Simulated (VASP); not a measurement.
# TaSe2 in VASP: single point with PBEsol+D4

Aim: the single point of TaSe2 with PBEsol+D4.

Everything below comes from runs of VASP 6.6.1. Logs are shortened: lines on timing, memory, paths and dates and some standing lists are left out, and cuts for length are marked.

## 1. The cell of the first run

The cell holds a slab with vacuum, 3 atoms: a = 3.382 Å, b = 3.382 Å, c = 21.540 Å, α = 90.00°, β = 90.00°, γ = 120.00°.

## 2. Single point, PBEsol+D4

Contents of INCAR:

```
SYSTEM = TaSe2
PREC = Accurate
ENCUT = 400
EDIFF = 1E-6
ISMEAR = 0
SIGMA = 0.04
LREAL = .FALSE.
LASPH = .TRUE.
NELM = 120
ALGO = Normal
ISIF = 2
LWAVE = .FALSE.
LCHARG = .FALSE.
LDIPOL = .TRUE.
IDIPOL = 3
DIPOL = 0.5 0.5 0.419
GGA = PS
IVDW = 13
NBANDS = 18
GGA_COMPAT = .FALSE.
NELMDL = -8
```

Contents of KPOINTS:

```
Automatic mesh
0
G
  12 12 1
  0 0 0
```

Contents of POSCAR:

```
TaSe2
1.0
    3.3815271938      0.0000000000      0.0000000000
   -1.6907635969      2.9284884534      0.0000000000
    0.0000000000      0.0000000000     21.5400000000
Se Ta
2 1
Direct
    0.6666666667      0.3333333333      0.3412813116
    0.6666666667      0.3333333333      0.4968361834
    0.3333333333      0.6666666667      0.4191020423
```

Potentials or basis: VASP PAW PBE potentials, release 64 (Se, Ta_pv).

The run is started by

```console
$ cat potpaw_PBE.64/Se/POTCAR potpaw_PBE.64/Ta_pv/POTCAR > POTCAR
$ mpirun -np 1 vasp_std > vasp.out
```

OUTCAR:

```text
SYSTEM = TaSe2
   PREC = Accurate
   ENCUT = 400
   EDIFF = 1E-6
   ISMEAR = 0
   LREAL = .FALSE.
   LASPH = .TRUE.
   NELM = 120
   ISIF = 2
   GGA = PS
   IVDW = 13
   NELMDL = -8

 ion  position               nearest neighbor table
   1  0.667  0.333  0.341-   3 2.57   3 2.57   3 2.57
   2  0.667  0.333  0.497-   3 2.57   3 2.57   3 2.57
   3  0.333  0.667  0.419-   2 2.57   2 2.57   2 2.57   1 2.57   1 2.57   1 2.57

  LATTYP: Found a hexagonal cell.
 ALAT       =     3.3815271938
 C/A-ratio  =     6.3699029360

  Lattice vectors:

 A1 = (   3.3815271938,   0.0000000000,   0.0000000000)
 A2 = (  -1.6907635969,   2.9284884534,   0.0000000000)
 A3 = (   0.0000000000,   0.0000000000,  21.5400000000)

Analysis of symmetry for initial positions (statically):
=====================================================================
 Subroutine PRICEL returns:
 Original cell was already a primitive cell.

 Routine SETGRP: Setting up the symmetry group for a
 hexagonal supercell.

 Subroutine GETGRP returns: Found  6 space group operations
 (whereof  6 operations were pure point group operations)
 out of a pool of 24 trial point group operations.

The static configuration has the point symmetry C_3v.

Analysis of symmetry for dynamics (positions and initial velocities):
=====================================================================
 Subroutine PRICEL returns:
 Original cell was already a primitive cell.

 Routine SETGRP: Setting up the symmetry group for a
 hexagonal supercell.

 Subroutine GETGRP returns: Found  6 space group operations
 (whereof  6 operations were pure point group operations)
 out of a pool of 24 trial point group operations.

The dynamic configuration has the point symmetry C_3v.

 Subroutine INISYM returns: Found  6 space group operations
 (whereof  6 operations are pure point group operations),
 and found     1 'primitive' translations

----------------------------------------------------------------------------------------

                                     Primitive cell

  volume of cell :     213.3055

  direct lattice vectors                    reciprocal lattice vectors
     3.381527194  0.000000000  0.000000000     0.295724370  0.170736545  0.000000000
    -1.690763597  2.928488453  0.000000000     0.000000000  0.341473090  0.000000000
     0.000000000  0.000000000 21.540000000     0.000000000  0.000000000  0.046425255

  length of vectors
     3.381527194  3.381527194 21.540000000     0.341473090  0.341473090  0.046425255

  position of ions in fractional coordinates (direct lattice)
     0.666666667  0.333333333  0.341281312
     0.666666667  0.333333333  0.496836183
     0.333333333  0.666666667  0.419102042

  ion indices of the primitive-cell ions
   primitive index   ion index
                 1           1
                 2           2
                 3           3

----------------------------------------------------------------------------------------

 KPOINTS: Automatic mesh

Automatic generation of k-mesh.
 Grid dimensions read from file:
 generate k-points for:   12   12    1

 Generating k-lattice:

  Cartesian coordinates                     Fractional coordinates (reciprocal lattice)
     0.024643698  0.014228045  0.000000000     0.083333333  0.000000000  0.000000000
     0.000000000  0.028456091  0.000000000     0.000000000  0.083333333  0.000000000
     0.000000000  0.000000000  0.046425255     0.000000000  0.000000000  1.000000000

  Length of vectors
     0.028456091  0.028456091  0.046425255

  Shift w.r.t. Gamma in fractional coordinates (k-lattice)
     0.000000000  0.000000000  0.000000000

 Subroutine IBZKPT returns following result:
 ===========================================

 Found     19 irreducible k-points:

 Following reciprocal coordinates:
            Coordinates               Weight
  0.000000  0.000000  0.000000      1.000000
  0.083333 -0.000000  0.000000      6.000000
  0.166667  0.000000  0.000000      6.000000
  0.250000  0.000000  0.000000      6.000000
  0.333333 -0.000000  0.000000      6.000000
  0.416667 -0.000000  0.000000      6.000000
[... 11 lines left out ...]
  0.333333  0.250000  0.000000     12.000000
  0.333333  0.333333  0.000000      2.000000
   k-points           NKPTS =     19   k-points in BZ     NKDIM =     19   number of bands    NBANDS=     18
   number of dos      NEDOS =    301   number of ions     NIONS =      3
   total plane-waves  NPLWV =  82944
   dimension x,y,z NGX =    24 NGY =   24 NGZ =  144
   dimension x,y,z NGXF=    48 NGYF=   48 NGZF=  288
   ions per type =               2   1
   NGX,Y,Z   is equivalent  to a cutoff of  11.80, 11.80, 11.11 a.u.
   NGXF,Y,Z  is equivalent  to a cutoff of  23.60, 23.60, 22.23 a.u.
 SYSTEM =  TaSe2
   PREC   = accura    normal or accurate (medium, high low for compatibility)
   ISTART =      0    job   : 0-new  1-cont  2-samecut
   ICHARG =      2    charge: 1-file 2-atom 10-const
   ISPIN  =      1    spin polarized calculation?
   LNONCOLLINEAR =      F non collinear calculations
   LSORBIT =      F    spin-orbit coupling
   LASPH  =      T    aspherical Exc in radial PAW
   ENCUT  =  400.0 eV  29.40 Ry    5.42 a.u.   5.51  5.51 35.13*2*pi/ulx,y,z
   NELM   =    120;   NELMIN=  2; NELMDL= -8     # of ELM steps
   EDIFF  = 0.1E-05   stopping-criterion for ELM
   LREAL  =      F    real-space projection
   EDIFFG = 0.1E-04   stopping-criterion for IOM
   NSW    =      0    number of steps for IOM
   IBRION =     -1    ionic relax: 0-MD 1-quasi-New 2-CG
   NFREE  =      0    steps in history (QN), initial steepest desc. (CG)
   ISIF   =      2    stress and relaxation
   ISYM   =      2    0-nonsym 1-usesym 2-fastsym
   POTIM  = 0.5000    time-step for ionic-motion
   TEBEG  =    0.0;   TEEND  =   0.0 temperature during run
   PSTRESS=    0.0 pullay stress
   NELECT =      23.0000    total number of electrons
   NUPDOWN=      -1.0000    fix difference up-down
   EMIN   =  10.00;   EMAX   =-10.00  energy-range for DOS
   EFERMI =   0.00;   METHOD = LEGACY
   ISMEAR =     0;   SIGMA  =   0.04  broadening in eV -4-tet -1-fermi 0-gaus
   EFERMI_NEDOS =   21; number of points for ismear=-14 and -15
   IALGO  =     38    algorithm
   IMIX   =      4    mixing-type and parameters
     AMIX     =   0.40;   BMIX     =  1.00
     AMIX_MAG =   1.60;   BMIX_MAG =  1.00
  volume/ion in A,a.u.               =      71.10       479.82
  Fermi-wavevector in a.u.,A,eV,Ry     =   0.779202  1.472478  8.260856  0.607156
  Thomas-Fermi vector in A             =   1.882257
   LORBIT       =      0    0 simple, 1 ext, 2 COOP (PROOUT), +10 PAW based schemes
   GGA     = PS    functional components
   LHFCALC =     F    Hartree Fock is set to
   AEXX    =    0.0000 exact exchange contribution
   IVDW    =    13    specifies the selected vdW correction
   LEPSILON=     F    determine dielectric tensor
   LRPA    =     F    only Hartree local field effects (RPA)
 non-spin polarized calculation
 Gauss-broadening in eV      SIGMA  =   0.04
  energy-cutoff  :      400.00
  volume of cell :      213.31
 maximum number of plane-waves:      3959
 NGX is ok and might be reduce to    24
   NGX = 11   NGY = 11   NGZ = 71

 dipolmoment           0.000000      0.000000      0.000366 electrons x Angstroem

 number of electron      23.0000008 magnetization

 dipolmoment           0.000000      0.000000     -0.000190 electrons x Angstroem

 Free energy of the ion-electron system (eV)
  ---------------------------------------------------
  ext. energy  EPLUGINS =         0.00000000
  ---------------------------------------------------
  free energy    TOTEN  =       -22.66589388 eV

  energy without entropy =      -22.66407059  energy(sigma->0) =      -22.66498224

 E-fermi :  -2.5530     XC(G=0):  -3.6326

 val. band max:       -2.5768907049   @ k =   0.2500   0.1667   0.0000
 cond. band min:      -2.4519712816   @ k =   0.1667   0.0833   0.0000
 fundamental gap:      0.1249194233
 Fermi energy:        -2.5530099261

 k-point     1 :       0.0000    0.0000    0.0000
  band No.  band energies     occupation
      1     -36.9616      2.00000
      2     -36.8483      2.00000
      3     -36.8483      2.00000
      4     -16.7646      2.00000
      5     -15.4957      2.00000
      6      -8.1799      2.00000
[... 10 lines left out ...]
     17       1.8881      0.00000
     18       2.6521      0.00000

 k-point     2 :       0.0833   -0.0000    0.0000
  band No.  band energies     occupation
      1     -36.9580      2.00000
      2     -36.8660      2.00000
      3     -36.8524      2.00000
      4     -16.6677      2.00000
      5     -15.4533      2.00000
      6      -8.0530      2.00000
[... 10 lines left out ...]
     17       2.3516      0.00000
     18       2.7887      0.00000

 k-point     3 :       0.1667    0.0000    0.0000
  band No.  band energies     occupation
      1     -36.9483      2.00000
      2     -36.9141      2.00000
      3     -36.8634      2.00000
      4     -16.3917      2.00000
      5     -15.3324      2.00000
      6      -7.7001      2.00000
[... 10 lines left out ...]
     17       2.9089      0.00000
     18       3.1614      0.00000

 k-point     4 :       0.2500    0.0000    0.0000
  band No.  band energies     occupation
      1     -36.9789      2.00000
      2     -36.9349      2.00000
      3     -36.8785      2.00000
      4     -15.9816      2.00000
      5     -15.1542      2.00000
      6      -7.2592      2.00000
[... 10 lines left out ...]
     17       3.4151      0.00000
     18       3.7275      0.00000

 k-point     5 :       0.3333   -0.0000    0.0000
  band No.  band energies     occupation
      1     -37.0429      2.00000
      2     -36.9215      2.00000
      3     -36.8935      2.00000
      4     -15.5191      2.00000
      5     -14.9574      2.00000
      6      -7.4972      2.00000
[... 10 lines left out ...]
     17       3.6682      0.00000
     18       4.3745      0.00000

 k-point     6 :       0.4167   -0.0000    0.0000
  band No.  band energies     occupation
      1     -37.0892      2.00000
      2     -36.9117      2.00000
      3     -36.9044      2.00000
      4     -15.1323      2.00000
      5     -14.7985      2.00000
      6      -8.0803      2.00000
[... 10 lines left out ...]
     17       2.8928      0.00000
     18       4.5763      0.00000

 k-point     7 :       0.5000    0.0000    0.0000
  band No.  band energies     occupation
      1     -37.1061      2.00000
      2     -36.9084      2.00000
      3     -36.9081      2.00000
      4     -14.9766      2.00000
      5     -14.7366      2.00000
      6      -8.3126      2.00000
[... 10 lines left out ...]
     17       2.6331      0.00000
     18       4.7845      0.00000

 k-point     8 :       0.0833    0.0833    0.0000
  band No.  band energies     occupation
      1     -36.9514      2.00000
      2     -36.8980      2.00000
      3     -36.8608      2.00000
      4     -16.4812      2.00000
      5     -15.3715      2.00000
      6      -7.8111      2.00000
[... 10 lines left out ...]
     17       2.7891      0.00000
     18       3.0432      0.00000
[... 124 lines left out ...]
     17       4.3652      0.00000
     18       4.6439      0.00000

 k-point    15 :       0.3333    0.1667    0.0000
  band No.  band energies     occupation
      1     -37.0739      2.00000
      2     -36.9416      2.00000
      3     -36.9081      2.00000
      4     -14.9981      2.00000
      5     -14.7303      2.00000
      6      -7.7726      2.00000
[... 10 lines left out ...]
     17       3.4850      0.00000
     18       5.1816      0.00000

 k-point    16 :       0.4167    0.1667    0.0000
  band No.  band energies     occupation
      1     -37.0851      2.00000
      2     -36.9486      2.00000
      3     -36.9050      2.00000
      4     -14.8618      2.00000
      5     -14.6735      2.00000
      6      -7.9354      2.00000
[... 10 lines left out ...]
     17       2.9281      0.00000
     18       5.6511      0.00000

 k-point    17 :       0.2500    0.2500    0.0000
  band No.  band energies     occupation
      1     -37.0588      2.00000
      2     -36.9571      2.00000
      3     -36.9081      2.00000
      4     -15.0051      2.00000
      5     -14.7282      2.00000
      6      -7.5046      2.00000
[... 10 lines left out ...]
     17       4.0585      0.00000
     18       5.0926      0.00000

 k-point    18 :       0.3333    0.2500    0.0000
  band No.  band energies     occupation
      1     -37.0621      2.00000
      2     -36.9827      2.00000
      3     -36.9032      2.00000
      4     -14.7952      2.00000
      5     -14.6356      2.00000
      6      -7.5313      2.00000
[... 10 lines left out ...]
     17       3.5540      0.00000
     18       4.9055      0.00000

 k-point    19 :       0.3333    0.3333    0.0000
  band No.  band energies     occupation
      1     -37.0432      2.00000
      2     -37.0124      2.00000
      3     -36.9014      2.00000
      4     -14.7195      2.00000
      5     -14.5991      2.00000
      6      -7.3250      2.00000
[... 10 lines left out ...]
     17       3.7544      0.00000
     18       4.3180      0.00000

------------------------ aborting loop because EDIFF is reached ----------------------------------------

 vacuum level on the upper side and lower side of the slab       (xc-potential included)        -0.221        -0.218

  DFT-D4 for vdW energy calculation

  Edisp (eV):   -0.42456

  FORCE on cell =-STRESS in cart. coord.  units (eV):
  Direction    XX          YY          ZZ          XY          YZ          ZX
  --------------------------------------------------------------------------------------
  -------------------------------------------------------------------------------------
  Total       0.83181     0.83181     0.23283     0.00000     0.00000    -0.00000
  in kB       6.24791     6.24791     1.74886     0.00000     0.00000    -0.00000
  external pressure =        4.75 kB  Pullay stress =        0.00 kB

 VOLUME and BASIS-vectors are now :
 -----------------------------------------------------------------------------
  energy-cutoff  :      400.00
  volume of cell :      213.31
      direct lattice vectors                 reciprocal lattice vectors
     3.381527194  0.000000000  0.000000000     0.295724370  0.170736545  0.000000000
    -1.690763597  2.928488453  0.000000000     0.000000000  0.341473090  0.000000000
     0.000000000  0.000000000 21.540000000     0.000000000  0.000000000  0.046425255

 POSITION                                       TOTAL-FORCE (eV/Angst)
 -----------------------------------------------------------------------------------
      1.69076      0.97616      7.35120         0.000000      0.000000     -0.066370
      1.69076      0.97616     10.70185         0.000000      0.000000      0.087262
     -0.00000      1.95233      9.02746        -0.000000      0.000000     -0.020892
 -----------------------------------------------------------------------------------
    total drift:                                0.000000     -0.000000     -0.000607

  FREE ENERGIE OF THE ION-ELECTRON SYSTEM (eV)
  ---------------------------------------------------
  free  energy   TOTEN  =       -23.0904571046 eV

  energy  without entropy=      -23.0886338101  energy(sigma->0) =      -23.08954546

 vacuum level on the upper side and lower side of the slab         2.672         2.674
```

Run time: 80 s. Hardware: 1 thread of Intel Xeon Platinum 8259CL at 2.50GHz (Skylake/Cascade Lake), shared host; peak memory 0.27 GiB.

What came out:

* Free energy: -23.0905 eV
* Largest force: 0.087 eV/Å
* Band gap on the k mesh: zero (an odd number of electrons rules out a gap without spin polarisation)
* Dispersion energy per atom: -0.142 eV

Forces on the atoms (eV/Å):
```
Se   0.000  0.000 -0.066
Se   0.000  0.000  0.087
Ta   0.000  0.000 -0.021
```

Caveat: the PAW data sets were made with another functional, which shifts forces and pressure a little; spin-orbit coupling is left out, which moves the levels of the heavy elements; an odd number of electrons without spin polarisation forces a metal; a magnetic or distorted state may lie lower.

The gap in the log of VASP goes by the Fermi energy; the results here count the filled bands.